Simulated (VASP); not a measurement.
Set up this calculation in VASP 6.6.1, as the native input.

| Property | Result |
| --- | --- |
| Task | single point |
| Functional | r2SCAN |
| Potentials or basis | VASP PAW PBE potentials, release 64 (Ta_sv_GW, N) |
| Cutoff | 770 eV |
| k mesh | 7 × 7 × 4 |
| Occupations | gaussian, width 0.05 eV |
| Spin | collinear spin |
| Starting moments | [0.25, -0.25, 0.0, 0.0] μB |
| Hubbard terms | Ta d U = 4.0 eV |
| Dipole correction | no |
| Further INCAR settings | ALGO = Normal; EDIFF = 1e-06; NBANDS = 30 |

Crystal: TaN.

```
Ta N
1.0
     3.04800    0.00000    0.00000
    -1.52400    2.63965    0.00000
     0.00000    0.00000    4.91800
Ta N
2 2
Direct
  0.00000 0.00000 0.00000
  0.00000 0.00000 0.50000
  0.33333 0.66667 0.25000
  0.66667 0.33333 0.75000
```

The input as run:

POSCAR

```
TaN
1.0
    3.0480018400      0.0000000000      0.0000000000
   -1.5240009200      2.6396470300      0.0000000000
    0.0000000000      0.0000000000      4.9179997800
Ta N
2 2
Direct
    0.0000000000      0.0000000000      0.0000000000
    0.0000000000      0.0000000000      0.5000000000
    0.3333333333      0.6666666667      0.2500000000
    0.6666666667      0.3333333333      0.7500000000
```

INCAR.step1

```
  PREC = Accurate
  ENCUT = 770
  ISMEAR = 0
  SIGMA = 0.05
  LREAL = False
  LASPH = True
  NELM = 200
  ISPIN = 2
  MAGMOM = 0.25 -0.25 0 0
  LMAXMIX = 4
  LDAU = True
  LDAUTYPE = 2
  LDAUL = 2 -1
  LDAUU = 4 0
  LDAUJ = 0 0
  NBANDS = 30
  GGA = PE
  ALGO = Normal
  EDIFF = 1E-5
  LWAVE = True
  LCHARG = False
  GGA_COMPAT = False
```

INCAR.step2

```
  PREC = Accurate
  ENCUT = 770
  EDIFF = 1E-6
  ISMEAR = 0
  SIGMA = 0.05
  LREAL = False
  LASPH = True
  NELM = 200
  ALGO = Normal
  ISIF = 2
  LWAVE = False
  LCHARG = True
  ISPIN = 2
  MAGMOM = 0.25 -0.25 0 0
  LORBIT = 11
  LMAXMIX = 4
  LDAU = True
  LDAUTYPE = 2
  LDAUL = 2 -1
  LDAUU = 4 0
  LDAUJ = 0 0
  LDAUPRINT = 1
  METAGGA = R2SCAN
  LMIXTAU = True
  LELF = True
  LVHAR = True
  NBANDS = 30
  ISTART = 1
  GGA_COMPAT = False
```

KPOINTS

```
regular mesh
0
Gamma
  7 7 4
```

Potentials or basis: VASP PAW PBE potentials, release 64 (Ta_sv_GW, N).

The run is started by

```sh
$ cat potpaw_PBE.64/Ta_sv_GW/POTCAR potpaw_PBE.64/N/POTCAR > POTCAR
$ cp INCAR.step1 INCAR
$ mpirun -np 1 vasp_std > vasp.out
$ cp INCAR.step2 INCAR
$ mpirun -np 1 vasp_std > vasp.out
```

It gave:

```json
{
  "Pressure": "70.7 GPa",
  "Band gap on the k mesh": "zero (filled and empty bands overlap)",
  "Net moment": "0.00 μB per cell",
  "Valence electrons inside the program's atomic spheres": "Ta 11.52; N 3.88"
}
```

Caveat: the stress differs along the axes, from 41 to 130 GPa; the PAW data sets were made with another functional, which shifts forces and pressure a little; spin-orbit coupling is left out, which moves the levels of the heavy elements.

Wall time 3.2 min on 1 thread of Intel(R) Xeon(R) 6975P-C (Granite Rapids), on a shared host, peak memory 0.29 GiB.
